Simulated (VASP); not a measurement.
# Y3Ge (I4/mmm) in VASP: further runs, part 2 of 2

VASP 6.6.1. The steps go on from the part before.

**5. Single point, r2SCAN**

POSCAR

```
Y3Ge
1.0
   -2.2653940000      2.2653940000      5.1970200000
    2.2653940000     -2.2653940000      5.1970200000
    2.2653940000      2.2653940000     -5.1970200000
Y Ge
3 1
Direct
    0.5000000000      0.5000000000      0.0000000000
    0.2500000000      0.7500000000      0.5000000000
    0.7500000000      0.2500000000      0.5000000000
    0.0000000000      0.0000000000      0.0000000000
```

INCAR.step1

```
SYSTEM = Y3Ge
PREC = Accurate
ENCUT = 520
ISMEAR = -1
SIGMA = 0.05
LREAL = .FALSE.
LASPH = .TRUE.
NELM = 60
NBANDS = 32
GGA = PE
ALGO = Normal
EDIFF = 1E-4
LWAVE = .TRUE.
LCHARG = .FALSE.
```

INCAR.step2

```
SYSTEM = Y3Ge
PREC = Accurate
ENCUT = 520
EDIFF = 1E-6
ISMEAR = -1
SIGMA = 0.05
LREAL = .FALSE.
LASPH = .TRUE.
NELM = 60
ALGO = Normal
ISIF = 2
LWAVE = .FALSE.
LCHARG = .FALSE.
METAGGA = R2SCAN
LMIXTAU = .TRUE.
NBANDS = 32
ISTART = 1
```

KPOINTS

```
Automatic mesh
0
G
  5 5 5
  0 0 0
```

Potentials or basis: VASP PAW PBE potentials, release 64 (Y_sv, Ge_d).

Run with:

```
$ cat potpaw_PBE.64/Y_sv/POTCAR potpaw_PBE.64/Ge_d/POTCAR > POTCAR
$ cp INCAR.step1 INCAR
$ mpirun -np 1 vasp_std > vasp.out
$ cp INCAR.step2 INCAR
$ mpirun -np 1 vasp_std > vasp.out
```

OUTCAR:

```text
SYSTEM = Y3Ge
   PREC = Accurate
   ENCUT = 520
   EDIFF = 1E-6
   ISMEAR = -1
   LREAL = .FALSE.
   LASPH = .TRUE.
   NELM = 60
   ISIF = 2
   METAGGA = R2SCAN
   ISTART = 1

 ion  position               nearest neighbor table
   1  0.500  0.500  0.000-   4 3.20   4 3.20   4 3.20   4 3.20   2 3.45   2 3.45   3 3.45   3 3.45
                             3 3.45   2 3.45   3 3.45   2 3.45
   2  0.250  0.750  0.500-   3 3.20   3 3.20   3 3.20   3 3.20   4 3.45   4 3.45   1 3.45   1 3.45
                             4 3.45   1 3.45   4 3.45   1 3.45
   3  0.750  0.250  0.500-   2 3.20   2 3.20   2 3.20   2 3.20   1 3.45   1 3.45   4 3.45   4 3.45
                             4 3.45   1 3.45   4 3.45   1 3.45
   4  0.000  0.000  0.000-   1 3.20   1 3.20   1 3.20   1 3.20   3 3.45   3 3.45   2 3.45   2 3.45
                             3 3.45   2 3.45   3 3.45   2 3.45

  LATTYP: Found a body centered tetragonal cell.
 ALAT       =     4.5307880000
 C/A-ratio  =     2.2940910058

  Lattice vectors:

 A1 = (  -2.2653940000,   2.2653940000,   5.1970200000)
 A2 = (   2.2653940000,  -2.2653940000,   5.1970200000)
 A3 = (   2.2653940000,   2.2653940000,  -5.1970200000)

Analysis of symmetry for initial positions (statically):
=====================================================================
 Subroutine PRICEL returns:
 Original cell was already a primitive cell.

 Routine SETGRP: Setting up the symmetry group for a
 body centered tetragonal supercell.

 Subroutine GETGRP returns: Found 16 space group operations
 (whereof 16 operations were pure point group operations)
 out of a pool of 16 trial point group operations.

The static configuration has the point symmetry D_4h.

Analysis of symmetry for dynamics (positions and initial velocities):
=====================================================================
 Subroutine PRICEL returns:
 Original cell was already a primitive cell.

 Routine SETGRP: Setting up the symmetry group for a
 body centered tetragonal supercell.

 Subroutine GETGRP returns: Found 16 space group operations
 (whereof 16 operations were pure point group operations)
 out of a pool of 16 trial point group operations.

The dynamic configuration has the point symmetry D_4h.

 Subroutine INISYM returns: Found 16 space group operations
 (whereof 16 operations are pure point group operations),
 and found     1 'primitive' translations

----------------------------------------------------------------------------------------

                                     Primitive cell

  volume of cell :     106.6846

  direct lattice vectors                    reciprocal lattice vectors
    -2.265394000  2.265394000  5.197020000     0.000000000  0.220712159  0.096208981
     2.265394000 -2.265394000  5.197020000     0.220712159  0.000000000  0.096208981
     2.265394000  2.265394000 -5.197020000     0.220712159  0.220712159  0.000000000

  length of vectors
     6.105164767  6.105164767  6.105164767     0.240769651  0.240769651  0.312134128

  position of ions in fractional coordinates (direct lattice)
     0.500000000  0.500000000  0.000000000
     0.250000000  0.750000000  0.500000000
     0.750000000  0.250000000  0.500000000
     0.000000000  0.000000000  0.000000000
[... 28 lines left out ...]

 Subroutine IBZKPT returns following result:
 ===========================================

 Found     18 irreducible k-points:

 Following reciprocal coordinates:
            Coordinates               Weight
  0.000000  0.000000  0.000000      1.000000
  0.200000  0.000000  0.000000      8.000000
  0.400000  0.000000  0.000000      8.000000
  0.200000  0.200000  0.000000      8.000000
  0.400000  0.200000  0.000000     16.000000
 -0.400000  0.200000 -0.000000     16.000000
[... 10 lines left out ...]
 -0.400000  0.400000  0.400000      4.000000
 -0.400000 -0.400000  0.400000      2.000000
   k-points           NKPTS =     18   k-points in BZ     NKDIM =     18   number of bands    NBANDS=     32
   number of dos      NEDOS =    301   number of ions     NIONS =      4
   total plane-waves  NPLWV = 110592
   dimension x,y,z NGX =    48 NGY =   48 NGZ =   48
   dimension x,y,z NGXF=    96 NGYF=   96 NGZF=   96
   ions per type =               3   1
   NGX,Y,Z   is equivalent  to a cutoff of  13.07, 13.07, 13.07 a.u.
   NGXF,Y,Z  is equivalent  to a cutoff of  26.14, 26.14, 26.14 a.u.
 SYSTEM =  Y3Ge
   PREC   = accura    normal or accurate (medium, high low for compatibility)
   ISTART =      1    job   : 0-new  1-cont  2-samecut
   ICHARG =      0    charge: 1-file 2-atom 10-const
   ISPIN  =      1    spin polarized calculation?
   LNONCOLLINEAR =      F non collinear calculations
   LSORBIT =      F    spin-orbit coupling
   LASPH  =      T    aspherical Exc in radial PAW
   ENCUT  =  520.0 eV  38.22 Ry    6.18 a.u.  11.35 11.35 11.35*2*pi/ulx,y,z
   NELM   =     60;   NELMIN=  2; NELMDL=  0     # of ELM steps
   EDIFF  = 0.1E-05   stopping-criterion for ELM
   LREAL  =      F    real-space projection
   EDIFFG = 0.1E-04   stopping-criterion for IOM
   NSW    =      0    number of steps for IOM
   IBRION =     -1    ionic relax: 0-MD 1-quasi-New 2-CG
   NFREE  =      0    steps in history (QN), initial steepest desc. (CG)
   ISIF   =      2    stress and relaxation
   ISYM   =      2    0-nonsym 1-usesym 2-fastsym
   POTIM  = 0.5000    time-step for ionic-motion
   TEBEG  =    0.0;   TEEND  =   0.0 temperature during run
   PSTRESS=    0.0 pullay stress
   NELECT =      47.0000    total number of electrons
   NUPDOWN=      -1.0000    fix difference up-down
   EMIN   =  10.00;   EMAX   =-10.00  energy-range for DOS
   EFERMI =   0.00;   METHOD = LEGACY
   ISMEAR =    -1;   SIGMA  =   0.05  broadening in eV -4-tet -1-fermi 0-gaus
   EFERMI_NEDOS =   21; number of points for ismear=-14 and -15
   IALGO  =     38    algorithm
   IMIX   =      4    mixing-type and parameters
     AMIX     =   0.40;   BMIX     =  1.00
     AMIX_MAG =   1.60;   BMIX_MAG =  1.00
  volume/ion in A,a.u.               =      26.67       179.99
  Fermi-wavevector in a.u.,A,eV,Ry     =   1.245681  2.353996 21.112447  1.551721
  Thomas-Fermi vector in A             =   2.379892
   LORBIT       =      0    0 simple, 1 ext, 2 COOP (PROOUT), +10 PAW based schemes
   METAGGA = R2SCAN    functional components
   LHFCALC =     F    Hartree Fock is set to
   AEXX    =    0.0000 exact exchange contribution
   IVDW    =     0    specifies the selected vdW correction
   LEPSILON=     F    determine dielectric tensor
   LRPA    =     F    only Hartree local field effects (RPA)
 non-spin polarized calculation
  energy-cutoff  :      520.00
  volume of cell :      106.68
 maximum number of plane-waves:      2893
 NGX is ok and might be reduce to    48

 number of electron      47.0000000 magnetization

 Free energy of the ion-electron system (eV)
  ---------------------------------------------------
  ext. energy  EPLUGINS =         0.00000000
  ---------------------------------------------------
  free energy    TOTEN  =       -75.99534296 eV

  energy without entropy =      -75.95973544  energy(sigma->0) =      -75.97753920

 E-fermi :   4.2836     XC(G=0): -10.8343

 val. band max:        4.2614593889   @ k =   0.2000   0.2000   0.0000
 cond. band min:       4.3028818660   @ k =  -0.4000   0.2000  -0.0000
 fundamental gap:      0.0414224771
 Fermi energy:         4.2835899420

 k-point     1 :       0.0000    0.0000    0.0000
  band No.  band energies     occupation
      1     -40.0230      2.00000
      2     -39.8781      2.00000
      3     -39.8271      2.00000
      4     -20.4172      2.00000
      5     -20.4123      2.00000
      6     -20.4123      2.00000
[... 619 lines left out ...]
     31       8.1078      0.00000
     32       8.1078      0.00000

------------------------ aborting loop because EDIFF is reached ----------------------------------------

  FORCE on cell =-STRESS in cart. coord.  units (eV):
  Direction    XX          YY          ZZ          XY          YZ          ZX
  --------------------------------------------------------------------------------------
  -------------------------------------------------------------------------------------
  Total       -0.3906711     -0.3906711      0.0670944      0.0000000      0.0000000      0.0000000
  in kB       -5.8670528     -5.8670528      1.0076162      0.0000000      0.0000000      0.0000000
  external PRESSURE =      -3.5754965 kB  Pullay stress =       0.0000000 kB

 VOLUME and BASIS-vectors are now :
 -----------------------------------------------------------------------------
  energy-cutoff  :      520.00
  volume of cell :      106.68
      direct lattice vectors                 reciprocal lattice vectors
    -2.265394000  2.265394000  5.197020000     0.000000000  0.220712159  0.096208981
     2.265394000 -2.265394000  5.197020000     0.220712159  0.000000000  0.096208981
     2.265394000  2.265394000 -5.197020000     0.220712159  0.220712159  0.000000000

 POSITION                                       TOTAL-FORCE (eV/Angst)
 -----------------------------------------------------------------------------------
      0.00000      0.00000      5.19702        -0.000000      0.000000     -0.000000
      2.26539      0.00000      2.59851         0.000000      0.000000      0.000000
      0.00000      2.26539      2.59851        -0.000000     -0.000000      0.000000
      0.00000      0.00000      0.00000        -0.000000      0.000000     -0.000000
 -----------------------------------------------------------------------------------
    total drift:                                0.000000     -0.000000      0.000000

  FREE ENERGIE OF THE ION-ELECTRON SYSTEM (eV)
  ---------------------------------------------------
  free  energy   TOTEN  =       -75.9953429621 eV

  energy  without entropy=      -75.9597354428  energy(sigma->0) =      -75.97753920
```

Wall time 6 min (1 thread of Intel Xeon 8481C, shared host); peak memory 0.4 GiB.

What came out:

```yaml
Free_energy: -75.9953 eV
Pressure: -0.4 GPa
Band_gap_on_the_k_mesh: zero (an odd number of electrons rules out a gap without spin polarisation)
```

Levels at points of the mesh, in eV from the Fermi level:
| k point | band 22 | band 23 | band 24 | band 25 | band 26 | band 27 |
| --- | --- | --- | --- | --- | --- | --- |
| (0.00, 0.00, 0.00) | -1.39 | -0.49 | -0.37 | 0.23 | 0.96 | 1.32 |

Caveat: the PAW data sets were made with another functional, which shifts forces and pressure a little.

**6. Single point, revPBE**

INCAR

```
PREC     = Accurate       # precision mode
ENCUT    = 520            # plane-wave cutoff, eV
EDIFF    = 1E-6           # SCF threshold, eV
ISMEAR   = -1             # smearing method
SIGMA    = 0.05           # smearing width, eV
LREAL    = F              # projectors in reciprocal space
LASPH    = T              # aspherical terms in the spheres
NELM     = 80             # most SCF steps
ALGO     = Fast           # electronic algorithm
ISIF     = 2              # what is computed and relaxed
LWAVE    = F              # write WAVECAR
LCHARG   = F              # write CHGCAR
GGA      = RE             # functional
NBANDS   = 32             # bands
```

KPOINTS

```
Automatic mesh
0
Gamma
  5 5 5
```

POSCAR is that of step 5.

Potentials or basis: VASP PAW PBE potentials, release 64 (Y_sv, Ge_d).

Run with:

```
$ cat potpaw_PBE.64/Y_sv/POTCAR potpaw_PBE.64/Ge_d/POTCAR > POTCAR
$ mpirun -np 1 vasp_std > vasp.out
```

OUTCAR:

```text
PREC = Accurate
   ENCUT = 520
   EDIFF = 1E-6
   ISMEAR = -1
   LREAL = F
   LASPH = T
   NELM = 80
   ISIF = 2
   GGA = RE

 ion  position               nearest neighbor table
   1  0.500  0.500  0.000-   4 3.20   4 3.20   4 3.20   4 3.20   2 3.45   2 3.45   3 3.45   3 3.45
                             3 3.45   2 3.45   3 3.45   2 3.45
   2  0.250  0.750  0.500-   3 3.20   3 3.20   3 3.20   3 3.20   4 3.45   4 3.45   1 3.45   1 3.45
                             4 3.45   1 3.45   4 3.45   1 3.45
   3  0.750  0.250  0.500-   2 3.20   2 3.20   2 3.20   2 3.20   1 3.45   1 3.45   4 3.45   4 3.45
                             4 3.45   1 3.45   4 3.45   1 3.45
   4  0.000  0.000  0.000-   1 3.20   1 3.20   1 3.20   1 3.20   3 3.45   3 3.45   2 3.45   2 3.45
                             3 3.45   2 3.45   3 3.45   2 3.45

  LATTYP: Found a body centered tetragonal cell.
 ALAT       =     4.5307880000
 C/A-ratio  =     2.2940910058

  Lattice vectors:

 A1 = (  -2.2653940000,   2.2653940000,   5.1970200000)
 A2 = (   2.2653940000,  -2.2653940000,   5.1970200000)
 A3 = (   2.2653940000,   2.2653940000,  -5.1970200000)

Analysis of symmetry for initial positions (statically):
=====================================================================
 Subroutine PRICEL returns:
[... 172 lines left out ...]
 cond. band min:       4.2793446888   @ k =  -0.4000   0.2000  -0.0000
 fundamental gap:      0.0864906939
 Fermi energy:         4.2483228363

 k-point     1 :       0.0000    0.0000    0.0000
  band No.  band energies     occupation
      1     -38.4610      2.00000
      2     -38.3510      2.00000
      3     -38.2670      2.00000
      4     -19.8290      2.00000
      5     -19.8223      2.00000
      6     -19.8223      2.00000
[... 619 lines left out ...]
     31       7.8845      0.00000
     32       7.8849      0.00000

------------------------ aborting loop because EDIFF is reached ----------------------------------------

  FORCE on cell =-STRESS in cart. coord.  units (eV):
  Direction    XX          YY          ZZ          XY          YZ          ZX
  --------------------------------------------------------------------------------------
  -------------------------------------------------------------------------------------
  Total        0.7437857      0.7437857      0.5675966      0.0000000      0.0000000      0.0000000
  in kB       11.1700861     11.1700861      8.5241000      0.0000000      0.0000000      0.0000000
  external PRESSURE =      10.2880907 kB  Pullay stress =       0.0000000 kB

 VOLUME and BASIS-vectors are now :
 -----------------------------------------------------------------------------
  energy-cutoff  :      520.00
  volume of cell :      106.68
      direct lattice vectors                 reciprocal lattice vectors
    -2.265394000  2.265394000  5.197020000     0.000000000  0.220712159  0.096208981
     2.265394000 -2.265394000  5.197020000     0.220712159  0.000000000  0.096208981
     2.265394000  2.265394000 -5.197020000     0.220712159  0.220712159  0.000000000

 POSITION                                       TOTAL-FORCE (eV/Angst)
 -----------------------------------------------------------------------------------
      0.00000      0.00000      5.19702         0.000000      0.000000      0.000000
      2.26539      0.00000      2.59851         0.000000      0.000000      0.000000
      0.00000      2.26539      2.59851        -0.000000     -0.000000     -0.000000
      0.00000      0.00000      0.00000         0.000000      0.000000      0.000000
 -----------------------------------------------------------------------------------
    total drift:                                0.000000     -0.000000      0.000000

  FREE ENERGIE OF THE ION-ELECTRON SYSTEM (eV)
  ---------------------------------------------------
  free  energy   TOTEN  =       -23.8409133773 eV

  energy  without entropy=      -23.8057070813  energy(sigma->0) =      -23.82331023
```

OSZICAR:

```text
N       E                     dE             d eps       ncg     rms          rms(c)
DAV:   1     0.354495904755E+03    0.35450E+03   -0.22340E+04  1360   0.222E+03
DAV:   2     0.267930827413E+02   -0.32770E+03   -0.31406E+03  1208   0.628E+02
DAV:   3    -0.176511849898E+02   -0.44444E+02   -0.42839E+02  1376   0.134E+02
[... 35 lines left out ...]
RMM:  39    -0.238409083149E+02   -0.17517E-05   -0.18030E-05  1102   0.892E-03    0.113E-02
RMM:  40    -0.238409099049E+02   -0.15901E-05   -0.15863E-05  1114   0.850E-03    0.960E-03
RMM:  41    -0.238409113864E+02   -0.14815E-05   -0.13091E-05  1127   0.824E-03    0.538E-03
RMM:  42    -0.238409124382E+02   -0.10518E-05   -0.11194E-05  1045   0.691E-03    0.511E-03
RMM:  43    -0.238409133773E+02   -0.93906E-06   -0.91545E-06  1035   0.648E-03
   1 F= -.23840913E+02 E0= -.23823310E+02  d E =-.352063E-01
```

Run time: 8.2 min. Hardware: 1 thread of Intel Xeon Platinum 8259CL at 2.50GHz (Skylake/Cascade Lake), shared host; peak memory 0.37 GiB.

What came out:

```
Free energy            : -23.8409 eV
Pressure               : 1.0 GPa
Band gap on the k mesh : zero (an odd number of electrons rules out a gap without spin polarisation)
```

Levels at points of the mesh, in eV from the Fermi level:
```tsv
k point	band 20	band 21	band 22	band 23	band 24	band 25	band 26	band 27	band 28	band 29
(0.00, 0.00, 0.00)	-2.28	-1.20	-1.20	-0.51	-0.17	0.16	0.74	1.25	1.25	2.66
```

Caveat: the PAW data sets were made with another functional, which shifts forces and pressure a little.

**7. Summary**

| level | potentials or basis | gap on the mesh (eV) | pressure (GPa) |
| --- | --- | --- | --- |
| RPBE | VASP PAW PBE potentials, release 64 (Y_sv, Ge_d) | none | 1.5 |
| LDA | VASP PAW LDA potentials, release 64 (Y_sv, Ge_d) | none | -4.8 |
| PBEsol | VASP PAW PBE potentials, release 64 (Y_sv, Ge_d) | none | -2.8 |
| r2SCAN | VASP PAW PBE potentials, release 64 (Y_sv, Ge_d) | none | -0.4 |
| revPBE | VASP PAW PBE potentials, release 64 (Y_sv, Ge_d) | none | 1.0 |

Alike in all rows: task single point; no spin polarisation; cell as given; k mesh 5 × 5 × 5; cutoff (eV) 520; smearing fermi-dirac 0.05 eV.

Caveats: the PAW data sets were made with another functional, which shifts forces and pressure a little (at least some runs); the cell stands under tension (at least some runs).

Total energies depend on the potentials used, so only differences within one code and one set of settings carry meaning.

The gap in the log of VASP goes by the Fermi energy; the results here count the filled bands.